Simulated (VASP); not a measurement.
# AlGaN2 (P1) in VASP: single point with PBE

Aim: the single point of AlGaN2 with PBE.

All numbers are computed with VASP 6.6.1; they aren't measurements. Logs are shortened: lines on timing, memory, paths and dates and some standing lists are left out, and cuts for length are marked.

**1. The cell of the first run**

The typed cell holds 16 atoms: a = 6.041 Å, b = 6.039 Å, c = 6.343 Å, α = 105.19°, β = 105.20°, γ = 116.65°.

**2. Single point, PBE**

INCAR

```
SYSTEM = AlGaN2
PREC     = Accurate       ! precision mode
ENCUT    = 600            ! plane-wave cutoff, eV
EDIFF    = 1E-6           ! SCF threshold, eV
ISMEAR   = 0              ! smearing method
SIGMA    = 0.1            ! smearing width, eV
LREAL    = .FALSE.        ! projectors in reciprocal space
LASPH    = .TRUE.         ! aspherical terms in the spheres
NELM     = 120            ! most SCF steps
ALGO     = Normal         ! electronic algorithm
ISIF     = 2              ! what is computed and relaxed
LWAVE    = .FALSE.        ! write WAVECAR
LCHARG   = .TRUE.         ! write CHGCAR
GGA      = PE             ! functional
LELF     = .TRUE.         ! ELF
LVHAR    = .TRUE.       
ISYM     = 0            
NBANDS   = 66             ! bands
GGA_COMPAT= .FALSE.
```

KPOINTS

```
Automatic mesh
0
G
  3 3 3
  0 0 0
```

POSCAR

```
AlGaN2
1.0
   -1.5849161673      2.7480575363     -5.1408007247
   -1.5839937724      2.7470371093      5.1399711474
    6.3427801009      0.0028637850      0.0005689571
Al Ga N
4 4 8
Direct
    0.0021682734     -0.0010958214      0.4993638222
    0.5031113703      0.5002601318      0.4992774091
    1.0047616008      0.9992746403      1.0008126421
    0.4192053570      0.9178645097      0.3340644788
    0.5033746006      0.5015480787      0.0018885399
    0.9222011300      0.4152812056      0.3350938797
    0.9201099072      0.4154351674      0.8320835519
    0.4192844662      0.9148118001      0.8322893391
    0.1147772038      0.2222655074      0.3340667621
    0.6102038365      0.7346753439      0.3417326014
    0.1048890580      0.2161359233      0.8293795155
    0.6165264183      0.7279207165      0.8294790674
    0.1915450037      0.8159514866      0.4957530267
    0.6821179717      0.3068060773      0.4957794796
    0.1939550964      0.8156228326      1.0070833439
    0.6933265700      0.3107341161      1.0013633909
```

Potentials or basis: VASP PAW PBE potentials, release 64 (Al, Ga_d, N).

The run is started by

```sh
$ cat potpaw_PBE.64/Al/POTCAR potpaw_PBE.64/Ga_d/POTCAR potpaw_PBE.64/N/POTCAR > POTCAR
$ mpirun -np 1 vasp_std > vasp.out
```

OUTCAR:

```text
SYSTEM = AlGaN2
   PREC = Accurate
   ENCUT = 600
   EDIFF = 1E-6
   ISMEAR = 0
   LREAL = .FALSE.
   LASPH = .TRUE.
   NELM = 120
   ISIF = 2
   GGA = PE
   ISYM = 0

 ion  position               nearest neighbor table
   1  0.002  0.999  0.499-  11 1.91  13 1.91   9 1.92  10 1.92   6 3.14   4 3.15   4 3.16   2 3.16
                             3 3.17   3 3.18   2 3.18
   2  0.503  0.500  0.499-  12 1.91  14 1.91   9 1.92  10 1.92   6 3.14   4 3.15   4 3.16   1 3.16
                             3 3.17   1 3.18   3 3.18
   3  0.005  0.999  0.001-  11 1.91  12 1.91  15 1.92   9 1.92   4 3.14   1 3.17   2 3.17   1 3.18
                             2 3.18
   4  0.419  0.918  0.334-  14 1.90  15 1.91  13 1.91  10 1.92   3 3.14   1 3.15   2 3.15   2 3.16
                             1 3.16
   5  0.503  0.502  0.002-  16 1.96  12 1.97  11 1.97  10 1.98
   6  0.922  0.415  0.335-  16 1.94  14 1.96  13 1.96   9 1.98   1 3.14   2 3.14
   7  0.920  0.415  0.832-  16 1.94  15 1.96  14 1.96  11 1.97
   8  0.419  0.915  0.832-  16 1.94  15 1.96  13 1.96  12 1.98
   9  0.115  0.222  0.334-   1 1.92   2 1.92   3 1.92   6 1.98
  10  0.610  0.735  0.342-   2 1.92   1 1.92   4 1.92   5 1.98
  11  0.105  0.216  0.829-   1 1.91   3 1.91   5 1.97   7 1.97
  12  0.617  0.728  0.829-   2 1.91   3 1.91   5 1.97   8 1.98
  13  0.192  0.816  0.496-   4 1.91   1 1.91   6 1.96   8 1.96
  14  0.682  0.307  0.496-   4 1.90   2 1.91   6 1.96   7 1.96
  15  0.194  0.816  0.007-   4 1.91   3 1.92   8 1.96   7 1.96
  16  0.693  0.311  0.001-   6 1.94   7 1.94   8 1.94   5 1.96

IMPORTANT INFORMATION: All symmetrisations will be switched off!
NOSYMM: (Re-)initialisation of all symmetry stuff for point group C_1.

----------------------------------------------------------------------------------------

                                     Primitive cell

  volume of cell :     179.2106

  direct lattice vectors                    reciprocal lattice vectors
    -1.584916167  2.748057536 -5.140800725    -0.000073415  0.181923468 -0.097250898
    -1.583993772  2.747037109  5.139971147    -0.000090875  0.181942769  0.097287028
     6.342780101  0.002863785  0.000568957     0.157618534  0.090895420 -0.000005120

  length of vectors
     6.040828716  6.039416573  6.342780773     0.206285944  0.206320007  0.181949387

  position of ions in fractional coordinates (direct lattice)
     0.002168273  0.998904179  0.499363822
     0.503111370  0.500260132  0.499277409
     0.004761601  0.999274640  0.000812642
     0.419205357  0.917864510  0.334064479
     0.503374601  0.501548079  0.001888540
     0.922201130  0.415281206  0.335093880
[... 8 lines left out ...]
     0.193955096  0.815622833  0.007083344
     0.693326570  0.310734116  0.001363391

  ion indices of the primitive-cell ions
   primitive index   ion index
                 1           1
                 2           2
                 3           3
                 4           4
                 5           5
                 6           6
[... 8 lines left out ...]
                15          15
                16          16

----------------------------------------------------------------------------------------

 KPOINTS: Automatic mesh

Automatic generation of k-mesh.
 Grid dimensions read from file:
 generate k-points for:    3    3    3

 Generating k-lattice:

  Cartesian coordinates                     Fractional coordinates (reciprocal lattice)
    -0.000024472  0.060641156 -0.032416966     0.333333333  0.000000000  0.000000000
    -0.000030292  0.060647590  0.032429009     0.000000000  0.333333333 -0.000000000
     0.052539511  0.030298473 -0.000001707     0.000000000  0.000000000  0.333333333

  Length of vectors
     0.068761981  0.068773336  0.060649796

  Shift w.r.t. Gamma in fractional coordinates (k-lattice)
     0.000000000  0.000000000  0.000000000

 Subroutine IBZKPT returns following result:
 ===========================================

 Found     14 irreducible k-points:

 Following reciprocal coordinates:
            Coordinates               Weight
  0.000000  0.000000  0.000000      1.000000
  0.333333 -0.000000 -0.000000      2.000000
 -0.000000  0.333333 -0.000000      2.000000
  0.333333  0.333333  0.000000      2.000000
 -0.333333  0.333333 -0.000000      2.000000
  0.000000  0.000000  0.333333      2.000000
  0.333333 -0.000000  0.333333      2.000000
 -0.333333  0.000000  0.333333      2.000000
 -0.000000  0.333333  0.333333      2.000000
  0.333333  0.333333  0.333333      2.000000
 -0.333333  0.333333  0.333333      2.000000
  0.000000 -0.333333  0.333333      2.000000
  0.333333 -0.333333  0.333333      2.000000
 -0.333333 -0.333333  0.333333      2.000000
   k-points           NKPTS =     14   k-points in BZ     NKDIM =     14   number of bands    NBANDS=     66
   number of dos      NEDOS =    301   number of ions     NIONS =     16
   total plane-waves  NPLWV = 124416
   dimension x,y,z NGX =    48 NGY =   48 NGZ =   54
   dimension x,y,z NGXF=    96 NGYF=   96 NGZF=  108
   ions per type =               4   4   8
   NGX,Y,Z   is equivalent  to a cutoff of  13.21, 13.21, 14.15 a.u.
   NGXF,Y,Z  is equivalent  to a cutoff of  26.42, 26.43, 28.31 a.u.
 SYSTEM =  AlGaN2
   PREC   = accura    normal or accurate (medium, high low for compatibility)
   ISTART =      0    job   : 0-new  1-cont  2-samecut
   ICHARG =      2    charge: 1-file 2-atom 10-const
   ISPIN  =      1    spin polarized calculation?
   LNONCOLLINEAR =      F non collinear calculations
   LSORBIT =      F    spin-orbit coupling
   LASPH  =      T    aspherical Exc in radial PAW
   ENCUT  =  600.0 eV  44.10 Ry    6.64 a.u.  12.07 12.06 12.67*2*pi/ulx,y,z
   NELM   =    120;   NELMIN=  2; NELMDL= -5     # of ELM steps
   EDIFF  = 0.1E-05   stopping-criterion for ELM
   LREAL  =      F    real-space projection
   EDIFFG = 0.1E-04   stopping-criterion for IOM
   NSW    =      0    number of steps for IOM
   IBRION =     -1    ionic relax: 0-MD 1-quasi-New 2-CG
   NFREE  =      0    steps in history (QN), initial steepest desc. (CG)
   ISIF   =      2    stress and relaxation
   ISYM   =      0    0-nonsym 1-usesym 2-fastsym
   POTIM  = 0.5000    time-step for ionic-motion
   TEBEG  =    0.0;   TEEND  =   0.0 temperature during run
   PSTRESS=    0.0 pullay stress
   NELECT =     104.0000    total number of electrons
   NUPDOWN=      -1.0000    fix difference up-down
   EMIN   =  10.00;   EMAX   =-10.00  energy-range for DOS
   EFERMI =   0.00;   METHOD = LEGACY
   ISMEAR =     0;   SIGMA  =   0.10  broadening in eV -4-tet -1-fermi 0-gaus
   EFERMI_NEDOS =   21; number of points for ismear=-14 and -15
   IALGO  =     38    algorithm
   IMIX   =      4    mixing-type and parameters
     AMIX     =   0.40;   BMIX     =  1.00
     AMIX_MAG =   1.60;   BMIX_MAG =  1.00
  volume/ion in A,a.u.               =      11.20        75.59
  Fermi-wavevector in a.u.,A,eV,Ry     =   1.365520  2.580459 25.370034  1.864645
  Thomas-Fermi vector in A             =   2.491741
   LORBIT       =      0    0 simple, 1 ext, 2 COOP (PROOUT), +10 PAW based schemes
   GGA     = PE    functional components
   LHFCALC =     F    Hartree Fock is set to
   AEXX    =    0.0000 exact exchange contribution
   IVDW    =     0    specifies the selected vdW correction
   LEPSILON=     F    determine dielectric tensor
   LRPA    =     F    only Hartree local field effects (RPA)
 non-spin polarized calculation
 Gauss-broadening in eV      SIGMA  =   0.10
  energy-cutoff  :      600.00
  volume of cell :      179.21
 maximum number of plane-waves:      6002
   NGX = 25   NGY = 25   NGZ = 25

 number of electron     104.0000001 magnetization

 Free energy of the ion-electron system (eV)
  ---------------------------------------------------
  ext. energy  EPLUGINS =         0.00000000
  ---------------------------------------------------
  free energy    TOTEN  =      -108.10043177 eV

  energy without entropy =     -108.10043177  energy(sigma->0) =     -108.10043177

 E-fermi :   5.9327     XC(G=0): -11.1926

 val. band max:        5.4385744224   @ k =   0.0000   0.0000   0.0000
 cond. band min:       8.2269129580   @ k =   0.0000   0.0000   0.0000
 fundamental gap:      2.7883385356
 Fermi energy:         5.9326550861

 k-point     1 :       0.0000    0.0000    0.0000
  band No.  band energies     occupation
      1      -9.9568      2.00000
      2      -9.1689      2.00000
      3      -8.7951      2.00000
      4      -8.6914      2.00000
      5      -8.6747      2.00000
      6      -8.5802      2.00000
[... 56 lines left out ...]
     63      13.3517      0.00000
     64      14.3220      0.00000

 k-point     2 :       0.3333   -0.0000   -0.0000
  band No.  band energies     occupation
      1      -9.6120      2.00000
      2      -9.1676      2.00000
      3      -8.8853      2.00000
      4      -8.7300      2.00000
      5      -8.6674      2.00000
      6      -8.6121      2.00000
[... 56 lines left out ...]
     63      13.5047      0.00000
     64      13.9198      0.00000

 k-point     3 :      -0.0000    0.3333   -0.0000
  band No.  band energies     occupation
      1      -9.6131      2.00000
      2      -9.1769      2.00000
      3      -8.8474      2.00000
      4      -8.7480      2.00000
      5      -8.6924      2.00000
      6      -8.6025      2.00000
[... 726 lines left out ...]
     63      13.2691      0.00000
     64      13.4652      0.00000

 k-point    14 :      -0.3333   -0.3333    0.3333
  band No.  band energies     occupation
      1      -9.3482      2.00000
      2      -9.1155      2.00000
      3      -8.9073      2.00000
      4      -8.7738      2.00000
      5      -8.6609      2.00000
      6      -8.6379      2.00000
[... 56 lines left out ...]
     63      13.4909      0.00000
     64      13.7616      0.00000
 [bands above 64 left out]

------------------------ aborting loop because EDIFF is reached ----------------------------------------

  FORCE on cell =-STRESS in cart. coord.  units (eV):
  Direction    XX          YY          ZZ          XY          YZ          ZX
  --------------------------------------------------------------------------------------
  -------------------------------------------------------------------------------------
  Total       -0.2237651     -0.4233340     -0.2730871     -0.0917344      0.0243514     -0.0155193
  in kB       -2.0005035     -3.7846885     -2.4414520     -0.8201235      0.2177065     -0.1387457
  external PRESSURE =      -2.7422147 kB  Pullay stress =       0.0000000 kB

 VOLUME and BASIS-vectors are now :
 -----------------------------------------------------------------------------
  energy-cutoff  :      600.00
  volume of cell :      179.21
      direct lattice vectors                 reciprocal lattice vectors
    -1.584916167  2.748057536 -5.140800725    -0.000073415  0.181923468 -0.097250898
    -1.583993772  2.747037109  5.139971147    -0.000090875  0.181942769  0.097287028
     6.342780101  0.002863785  0.000568957     0.157618534  0.090895420 -0.000005120

 POSITION                                       TOTAL-FORCE (eV/Angst)
 -----------------------------------------------------------------------------------
      1.58166      2.75142      5.12348        -0.018026     -0.027163      0.002175
      1.57701      2.75824     -0.01479        -0.013726      0.002116     -0.004516
     -1.58524      2.75813      5.11176         0.031549     -0.003241      0.019378
      0.00060      3.67436      2.56294         0.031893     -0.004056      0.017706
     -1.58028      2.76108     -0.00980         0.001426      0.006865     -0.000530
      0.00601      3.67601     -2.60613        -0.012081      0.009992     -0.017262
[... 8 lines left out ...]
     -1.55442      2.77357      3.19520         0.028842      0.017156     -0.004867
     -1.58242      2.75890     -1.96709        -0.005892     -0.010051     -0.012634
 -----------------------------------------------------------------------------------
    total drift:                                0.000170     -0.000525      0.000487

  FREE ENERGIE OF THE ION-ELECTRON SYSTEM (eV)
  ---------------------------------------------------
  free  energy   TOTEN  =      -108.1004317675 eV

  energy  without entropy=     -108.1004317675  energy(sigma->0) =     -108.10043177
```

It took 5 min on 1 thread of Oxide Virtual Turin-like, shared host; peak memory 0.38 GiB.

What came out:

```yaml
Free_energy: -108.1004 eV
Pressure: -0.3 GPa
Largest_force: 0.037 eV/Å
Band_gap_on_the_k_mesh: 2.79 eV
```

Forces in eV/Å, atoms in the order of the input:
```
Al  -0.018 -0.027  0.002
Al  -0.014  0.002 -0.005
Al   0.032 -0.003  0.019
Al   0.032 -0.004  0.018
Ga   0.001  0.007 -0.001
Ga  -0.012  0.010 -0.017
Ga  -0.001 -0.012  0.021
Ga  -0.032  0.011  0.006
N   -0.021 -0.008  0.004
N    0.024  0.018  0.012
N    0.001 -0.008 -0.027
N   -0.009 -0.001 -0.032
N   -0.016  0.027  0.008
N    0.011 -0.018  0.008
N    0.029  0.017 -0.005
N   -0.006 -0.010 -0.013
```

Caveat: the k points lie up to 0.43 Å⁻¹ apart.
